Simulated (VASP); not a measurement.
# MgO (Fm-3m) in VASP: notebook

Runs on MgO. Level: r2SCAN+rVV10. Tasks: single point.

Program: VASP 6.6.1. These are calculated values, not measurements. Logs are shortened: lines on timing, memory, paths and dates and some standing lists are left out, and cuts for length are marked.

### Step 1. The cell of the first run

The structure is cubic, space group Fm-3m (No. 225). The conventional cell has a = 4.110 Å, b = 4.110 Å, c = 4.110 Å, α = 90.00°, β = 90.00°, γ = 90.00°. Within 2.7 Å of Mg (site symmetry m-3m) lie 6 O at 2.05 Å. Within 2.7 Å of O (site symmetry m-3m) lie 6 Mg at 2.05 Å.

### Step 2. Single point, r2SCAN+rVV10 (8.68 Å³/atom)

File POSCAR:

```
MgO
1.0
    0.0000000000      2.0548295938      2.0548295938
    2.0548295938      0.0000000000      2.0548295938
    2.0548295938      2.0548295938      0.0000000000
Mg O
1 1
Direct
    0.0000000000      0.0000000000      0.0000000000
    0.5000000000      0.5000000000      0.5000000000
```

File INCAR.step1:

```
PREC = Accurate ; ENCUT = 660
ISMEAR = 0 ; SIGMA = 0.02
LREAL = False ; LASPH = True
NELM = 120 ; NBANDS = 11
GGA = PE ; ALGO = Normal
EDIFF = 1E-5 ; LWAVE = True
LCHARG = False ; GGA_COMPAT = False
```

File INCAR.step2:

```
PREC = Accurate ; ENCUT = 660
EDIFF = 1E-6 ; ISMEAR = 0
SIGMA = 0.02 ; LREAL = False
LASPH = True ; NELM = 120
ALGO = Normal ; ISIF = 2
LWAVE = False ; LCHARG = False
METAGGA = R2SCAN ; LMIXTAU = True
LUSE_VDW = True ; IVDW_NL = 2
BPARAM = 11.95 ; CPARAM = 0.0093
NBANDS = 11 ; ISTART = 1
GGA_COMPAT = False
```

File KPOINTS:

```
Automatic mesh
0
Gamma
  10 10 10
```

Potentials or basis: VASP PAW PBE potentials, release 64 (Mg, O).

Run with:

```bash
$ cat potpaw_PBE.64/Mg/POTCAR potpaw_PBE.64/O/POTCAR > POTCAR
$ cp INCAR.step1 INCAR
$ mpirun -np 1 vasp_std > vasp.out
$ cp INCAR.step2 INCAR
$ mpirun -np 1 vasp_std > vasp.out
```

OUTCAR:

```text
PREC = Accurate
   ENCUT = 660
   EDIFF = 1E-6
   ISMEAR = 0
   LREAL = False
   LASPH = True
   NELM = 120
   ISIF = 2
   METAGGA = R2SCAN
   IVDW_NL = 2
   BPARAM = 11.95
   ISTART = 1

 ion  position               nearest neighbor table
   1  0.000  0.000  0.000-   2 2.05   2 2.05   2 2.05   2 2.05   2 2.05   2 2.05
   2  0.500  0.500  0.500-   1 2.05   1 2.05   1 2.05   1 2.05   1 2.05   1 2.05

  LATTYP: Found a face centered cubic cell.
 ALAT       =     4.1096591876

  Lattice vectors:

 A1 = (   0.0000000000,   2.0548295938,   2.0548295938)
 A2 = (   2.0548295938,   0.0000000000,   2.0548295938)
 A3 = (   2.0548295938,   2.0548295938,   0.0000000000)

Analysis of symmetry for initial positions (statically):
=====================================================================
 Subroutine PRICEL returns:
 Original cell was already a primitive cell.

 Routine SETGRP: Setting up the symmetry group for a
 face centered cubic supercell.

 Subroutine GETGRP returns: Found 48 space group operations
 (whereof 48 operations were pure point group operations)
 out of a pool of 48 trial point group operations.

The static configuration has the point symmetry O_h .

Analysis of symmetry for dynamics (positions and initial velocities):
=====================================================================
 Subroutine PRICEL returns:
 Original cell was already a primitive cell.

 Routine SETGRP: Setting up the symmetry group for a
 face centered cubic supercell.

 Subroutine GETGRP returns: Found 48 space group operations
 (whereof 48 operations were pure point group operations)
 out of a pool of 48 trial point group operations.

The dynamic configuration has the point symmetry O_h .

 Subroutine INISYM returns: Found 48 space group operations
 (whereof 48 operations are pure point group operations),
 and found     1 'primitive' translations

----------------------------------------------------------------------------------------

                                     Primitive cell

  volume of cell :      17.3523

  direct lattice vectors                    reciprocal lattice vectors
     0.000000000  2.054829594  2.054829594    -0.243329180  0.243329180  0.243329180
     2.054829594  0.000000000  2.054829594     0.243329180 -0.243329180  0.243329180
     2.054829594  2.054829594  0.000000000     0.243329180  0.243329180 -0.243329180

  length of vectors
     2.905967880  2.905967880  2.905967880     0.421458503  0.421458503  0.421458503

  position of ions in fractional coordinates (direct lattice)
     0.000000000  0.000000000  0.000000000
     0.500000000  0.500000000  0.500000000

  ion indices of the primitive-cell ions
   primitive index   ion index
                 1           1
                 2           2

----------------------------------------------------------------------------------------

 KPOINTS: Automatic mesh

Automatic generation of k-mesh.
 Grid dimensions read from file:
 generate k-points for:   10   10   10

 Generating k-lattice:

  Cartesian coordinates                     Fractional coordinates (reciprocal lattice)
    -0.024332918  0.024332918  0.024332918     0.100000000  0.000000000  0.000000000
     0.024332918 -0.024332918  0.024332918     0.000000000  0.100000000  0.000000000
     0.024332918  0.024332918 -0.024332918     0.000000000  0.000000000  0.100000000

  Length of vectors
     0.042145850  0.042145850  0.042145850

  Shift w.r.t. Gamma in fractional coordinates (k-lattice)
     0.000000000  0.000000000  0.000000000

 Subroutine IBZKPT returns following result:
 ===========================================

 Found     47 irreducible k-points:

 Following reciprocal coordinates:
            Coordinates               Weight
  0.000000  0.000000  0.000000      1.000000
  0.100000  0.000000  0.000000      8.000000
  0.200000  0.000000  0.000000      8.000000
  0.300000  0.000000  0.000000      8.000000
  0.400000  0.000000  0.000000      8.000000
  0.500000  0.000000  0.000000      4.000000
[... 16 lines left out ...]
  0.300000  0.300000  0.000000      6.000000
  0.400000  0.300000  0.000000     24.000000
 [... further k-points ...]
   k-points           NKPTS =     47   k-points in BZ     NKDIM =     47   number of bands    NBANDS=     11
   number of dos      NEDOS =    301   number of ions     NIONS =      2
   total plane-waves  NPLWV =  13824
   dimension x,y,z NGX =    24 NGY =   24 NGZ =   24
   dimension x,y,z NGXF=    48 NGYF=   48 NGZF=   48
   ions per type =               1   1
   NGX,Y,Z   is equivalent  to a cutoff of  13.73, 13.73, 13.73 a.u.
   NGXF,Y,Z  is equivalent  to a cutoff of  27.46, 27.46, 27.46 a.u.
 SYSTEM =  unknown system
   PREC   = accura    normal or accurate (medium, high low for compatibility)
   ISTART =      1    job   : 0-new  1-cont  2-samecut
   ICHARG =      0    charge: 1-file 2-atom 10-const
   ISPIN  =      1    spin polarized calculation?
   LNONCOLLINEAR =      F non collinear calculations
   LSORBIT =      F    spin-orbit coupling
   LASPH  =      T    aspherical Exc in radial PAW
   ENCUT  =  660.0 eV  48.51 Ry    6.96 a.u.   6.09  6.09  6.09*2*pi/ulx,y,z
   NELM   =    120;   NELMIN=  2; NELMDL=  0     # of ELM steps
   EDIFF  = 0.1E-05   stopping-criterion for ELM
   LREAL  =      F    real-space projection
   EDIFFG = 0.1E-04   stopping-criterion for IOM
   NSW    =      0    number of steps for IOM
   IBRION =     -1    ionic relax: 0-MD 1-quasi-New 2-CG
   NFREE  =      0    steps in history (QN), initial steepest desc. (CG)
   ISIF   =      2    stress and relaxation
   ISYM   =      2    0-nonsym 1-usesym 2-fastsym
   POTIM  = 0.5000    time-step for ionic-motion
   TEBEG  =    0.0;   TEEND  =   0.0 temperature during run
   PSTRESS=    0.0 pullay stress
   NELECT =       8.0000    total number of electrons
   NUPDOWN=      -1.0000    fix difference up-down
   EMIN   =  10.00;   EMAX   =-10.00  energy-range for DOS
   EFERMI =   0.00;   METHOD = LEGACY
   ISMEAR =     0;   SIGMA  =   0.02  broadening in eV -4-tet -1-fermi 0-gaus
   EFERMI_NEDOS =   21; number of points for ismear=-14 and -15
   IALGO  =     38    algorithm
   IMIX   =      4    mixing-type and parameters
     AMIX     =   0.40;   BMIX     =  1.00
     AMIX_MAG =   1.60;   BMIX_MAG =  1.00
  volume/ion in A,a.u.               =       8.68        58.55
  Fermi-wavevector in a.u.,A,eV,Ry     =   1.264695  2.389926 21.761873  1.599453
  Thomas-Fermi vector in A             =   2.397987
   LORBIT       =      0    0 simple, 1 ext, 2 COOP (PROOUT), +10 PAW based schemes
   METAGGA = R2SCAN    functional components
   LHFCALC =     F    Hartree Fock is set to
   AEXX    =    0.0000 exact exchange contribution
   IVDW_NL    =     2    kernel type
   BPARAM     =11.9500
   IVDW    =     0    specifies the selected vdW correction
   LEPSILON=     F    determine dielectric tensor
   LRPA    =     F    only Hartree local field effects (RPA)
 non-spin polarized calculation
 Gauss-broadening in eV      SIGMA  =   0.02
  energy-cutoff  :      660.00
  volume of cell :       17.35
 maximum number of plane-waves:       692
   NGX = 13   NGY = 13   NGZ = 13

 number of electron       7.9999997 magnetization

 Free energy of the ion-electron system (eV)
  ---------------------------------------------------
  ext. energy  EPLUGINS =         0.00000000
  ---------------------------------------------------
  free energy    TOTEN  =       -15.86312353 eV

  energy without entropy =      -15.86312353  energy(sigma->0) =      -15.86312353

 E-fermi :   3.4083     XC(G=0): -12.0188

 val. band max:        3.3272359424   @ k =   0.0000   0.0000   0.0000
 cond. band min:       9.6743338790   @ k =   0.0000   0.0000   0.0000
 fundamental gap:      6.3470979366
 Fermi energy:         3.4082760596

 k-point     1 :       0.0000    0.0000    0.0000
  band No.  band energies     occupation
      1     -15.2706      2.00000
      2       3.3272      2.00000
      3       3.3272      2.00000
      4       3.3272      2.00000
      5       9.6743      0.00000
      6      20.5582      0.00000
      7      20.5582      0.00000
      8      20.5582      0.00000
      9      24.8960      0.00000
     10      26.7861      0.00000
     11      26.7861      0.00000

 k-point     2 :       0.1000    0.0000    0.0000
  band No.  band energies     occupation
      1     -15.1523      2.00000
      2       2.6742      2.00000
      3       3.2480      2.00000
      4       3.2480      2.00000
      5      10.2884      0.00000
      6      19.2911      0.00000
      7      20.8394      0.00000
      8      20.8394      0.00000
      9      26.1633      0.00000
     10      26.1633      0.00000
     11      26.7259      0.00000

 k-point     3 :       0.2000    0.0000    0.0000
  band No.  band energies     occupation
      1     -14.8266      2.00000
      2       1.2760      2.00000
      3       3.0477      2.00000
      4       3.0477      2.00000
      5      11.4916      0.00000
      6      17.8064      0.00000
      7      21.4512      0.00000
      8      21.4512      0.00000
      9      25.5011      0.00000
     10      25.5011      0.00000
     11      28.2527      0.00000

 k-point     4 :       0.3000    0.0000    0.0000
  band No.  band energies     occupation
      1     -14.3856      2.00000
      2      -0.1701      2.00000
      3       2.8127      2.00000
      4       2.8127      2.00000
      5      12.3592      0.00000
      6      17.3246      0.00000
      7      21.7384      0.00000
      8      21.7384      0.00000
      9      25.9675      0.00000
     10      25.9675      0.00000
     11      27.7152      0.00000
[... 239 lines left out ...]
 k-point    22 :      -0.2000    0.2000    0.0000
  band No.  band energies     occupation
      1     -14.2562      2.00000
      2       0.0431      2.00000
      3       1.8583      2.00000
      4       2.8010      2.00000
      5      13.4564      0.00000
      6      16.6381      0.00000
      7      20.4563      0.00000
      8      23.2591      0.00000
      9      23.4610      0.00000
     10      26.9577      0.00000
     11      31.0610      0.00000

 k-point    23 :       0.3000    0.3000    0.0000
  band No.  band energies     occupation
      1     -14.1648      2.00000
      2      -0.0382      2.00000
      3       2.2911      2.00000
      4       2.2911      2.00000
      5      13.9776      0.00000
      6      14.8172      0.00000
      7      19.7762      0.00000
      8      23.4303      0.00000
      9      23.4303      0.00000
     10      29.6685      0.00000
     11      33.8950      0.00000

 k-point    24 :       0.4000    0.3000    0.0000
  band No.  band energies     occupation
      1     -13.8885      2.00000
      2      -0.5179      2.00000
      3       1.8925      2.00000
      4       2.1263      2.00000
      5      14.3804      0.00000
      6      14.9547      0.00000
      7      18.9069      0.00000
      8      23.7896      0.00000
      9      24.0302      0.00000
     10      30.5493      0.00000
     11      33.3680      0.00000

 [... further k-points ...]
[... 5 lines left out ...]
  --------------------------------------------------------------------------------------
  -------------------------------------------------------------------------------------
  Total        1.1420264      1.1420264      1.1420264      0.0000000     -0.0000000     -0.0000000
  in kB      105.4458019    105.4458019    105.4458019      0.0000000     -0.0000000     -0.0000000
  external PRESSURE =     105.4458019 kB  Pullay stress =       0.0000000 kB

 VOLUME and BASIS-vectors are now :
 -----------------------------------------------------------------------------
  energy-cutoff  :      660.00
  volume of cell :       17.35
      direct lattice vectors                 reciprocal lattice vectors
     0.000000000  2.054829594  2.054829594    -0.243329180  0.243329180  0.243329180
     2.054829594  0.000000000  2.054829594     0.243329180 -0.243329180  0.243329180
     2.054829594  2.054829594  0.000000000     0.243329180  0.243329180 -0.243329180

 POSITION                                       TOTAL-FORCE (eV/Angst)
 -----------------------------------------------------------------------------------
      0.00000      0.00000      0.00000        -0.000000     -0.000000      0.000000
      2.05483      2.05483      2.05483         0.000000      0.000000      0.000000
 -----------------------------------------------------------------------------------
    total drift:                               -0.000000     -0.000000      0.000000

  FREE ENERGIE OF THE ION-ELECTRON SYSTEM (eV)
  ---------------------------------------------------
  free  energy   TOTEN  =       -15.8631235265 eV

  energy  without entropy=      -15.8631235265  energy(sigma->0) =      -15.86312353
```

It took 50 s on 1 thread of Intel Xeon 8481C, shared host; peak memory 0.22 GiB.

Results:

- Free energy: -15.8631 eV
- Pressure: 10.5 GPa
- Band gap on the k mesh: 6.35 eV

Caveat: the cell stands under pressure; the PAW data sets were made with another functional, which shifts forces and pressure a little. r2SCAN opens gaps a little over a GGA but as a rule still falls short of measured ones.

### Step 3. Single point, r2SCAN+rVV10 (9.51 Å³/atom)

This run uses another cell than the first one, of 9.51 Å³/atom.

File POSCAR:

```
MgO
1.0
    0.0000000000      2.1184209801      2.1184209801
    2.1184209801      0.0000000000      2.1184209801
    2.1184209801      2.1184209801      0.0000000000
Mg O
1 1
Direct
    0.0000000000      0.0000000000      0.0000000000
    0.5000000000      0.5000000000      0.5000000000
```

File INCAR.step1:

```
  ALGO = Normal
  EDIFF = 1E-5
  ENCUT = 660
  GGA = PE
  GGA_COMPAT = False
  ISMEAR = 0
  LASPH = True
  LCHARG = False
  LREAL = False
  LWAVE = True
  NBANDS = 11
  NELM = 120
  PREC = Accurate
  SIGMA = 0.02
```

File INCAR.step2:

```
  ALGO = Normal
  BPARAM = 11.95
  CPARAM = 0.0093
  EDIFF = 1E-6
  ENCUT = 660
  GGA_COMPAT = False
  ISIF = 2
  ISMEAR = 0
  ISTART = 1
  IVDW_NL = 2
  LASPH = True
  LCHARG = False
  LMIXTAU = True
  LREAL = False
  LUSE_VDW = True
  LWAVE = False
  METAGGA = R2SCAN
  NBANDS = 11
  NELM = 120
  PREC = Accurate
  SIGMA = 0.02
```

File KPOINTS:

```
k-points
0
Gamma
  10 10 10
```

Potentials or basis: VASP PAW PBE potentials, release 64 (Mg, O).

Run with:

```bash
$ cat potpaw_PBE.64/Mg/POTCAR potpaw_PBE.64/O/POTCAR > POTCAR
$ cp INCAR.step1 INCAR
$ mpirun -np 1 vasp_std > vasp.out
$ cp INCAR.step2 INCAR
$ mpirun -np 1 vasp_std > vasp.out
```

Wall time 87 s (1 thread of Intel Xeon 8481C, shared host); peak memory 0.27 GiB.

Results (log left out):

```
Free energy            : -15.8845 eV
Pressure               : -6.1 GPa
Band gap on the k mesh : 5.39 eV
```

Levels at points of the mesh, in eV from the valence-band top:
| k point | band 1 | band 2 | band 3 | band 4 | band 5 | band 6 | band 7 | band 8 |
| --- | --- | --- | --- | --- | --- | --- | --- | --- |
| (0.00, 0.00, 0.00) | -18.11 | 0.00 | 0.00 | 0.00 | 5.39 | 16.69 | 16.69 | 16.69 |
| (0.50, 0.00, 0.00) | -16.91 | -4.55 | -0.65 | -0.65 | 8.64 | 13.56 | 17.21 | 17.21 |
| (0.50, 0.50, 0.00) | -16.66 | -4.04 | -1.35 | -1.35 | 9.96 | 10.83 | 14.06 | 20.06 |

Caveat: the cell stands under tension; the PAW data sets were made with another functional, which shifts forces and pressure a little. r2SCAN opens gaps a little over a GGA but as a rule still falls short of measured ones.

(Part 1 of 2 ends here.)
